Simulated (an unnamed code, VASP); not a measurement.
# Zr in VASP and in the unnamed code

File INCAR:

```
ALGO     = Normal         # electronic algorithm
EDIFF    = 1E-6           # SCF threshold, eV
ENCUT    = 520            # plane-wave cutoff, eV
GGA      = CA             # functional
ISIF     = 2              # what is computed and relaxed
ISMEAR   = -1             # smearing method
LASPH    = T              # aspherical terms in the spheres
LCHARG   = F              # write CHGCAR
LREAL    = F              # projectors in reciprocal space
LWAVE    = F              # write WAVECAR
NBANDS   = 19             # bands
NELM     = 100            # most SCF steps
PREC     = Accurate       # precision mode
SIGMA    = 0.2            # smearing width, eV
```

File KPOINTS:

```
k-points
0
Gamma
  12 12 6
```

POSCAR

```
Zr
1.0
    3.1439658570      0.0000000000      0.0000000000
   -1.5719829285      2.7227543008      0.0000000000
    0.0000000000      0.0000000000      5.0894642375
Zr
2
Direct
    0.3333333333      0.6666666667      0.2500000000
    0.6666666667      0.3333333333      0.7500000000
```

Input for the unnamed code:

```yaml
crystal:
  lattice:
    - [3.143965857, 0.0, 0.0]
    - [-1.5719829285, 2.7227543008, 0.0]
    - [0.0, 0.0, 5.0894642375]
  atoms:
    - { symbol: Zr, position: [0.3333333333, 0.6666666667, 0.25] }
    - { symbol: Zr, position: [0.6666666667, 0.3333333333, 0.75] }
hamiltonian:
  xc: lda
  pseudopotentials:
    kind: paw
    paw:
      Zr: "pseudopotentials/Zr.paw"
basis:
  ecutwfc: 420
  fft_grid_basis: typed
kpoints:
  mp_grid: { grid: [12, 12, 6], shift: [0, 0, 0] }
magnetization:
  spin_polarized: false
scf:
  occupations: { method: fermi_dirac, width: 0.2 }
  lower_state_search: "off"
output:
  stress: true
```

Alike in both runs: task single point; functional LDA; k mesh 12 × 12 × 6; occupations fermi-dirac, width 0.2 eV; no spin polarisation.

|  | VASP | unnamed code |
| --- | --- | --- |
| version | VASP 6.6.1 | unnamed code |
| potentials or method | VASP PAW LDA potentials, release 64 (Zr_sv), cutoff 520 eV | plane waves (420 eV) with PAW, scalar-relativistic |
| valence electrons in the cell | 24 | 24 |

VASP gave:

- pressure (GPa): 0.5
- traceless stress, the component that is largest in VASP (GPa): 0.51

Problem. Estimate the unnamed code's values.

Solution. Pressure (GPa): 0.4; traceless stress, the component that is largest in VASP (GPa): 0.48.

LDA's correlation is that of Perdew and Zunger in VASP and of Perdew and Wang (1992) in the unnamed code.

Run times:

- unnamed code: 1.2 s of wall time on 2 threads of an Arm Neoverse V2, started by `dft run input.yaml --threads 2 --pin off --max-ram 5120MiB --backend cpu --events-out ev --progress --plain --runs-dir out`.

Each run was timed once on a host shared with other jobs, which can slow it. A time includes anything else that the run computed. The unnamed code was a development build. These times show the scale of the cost.
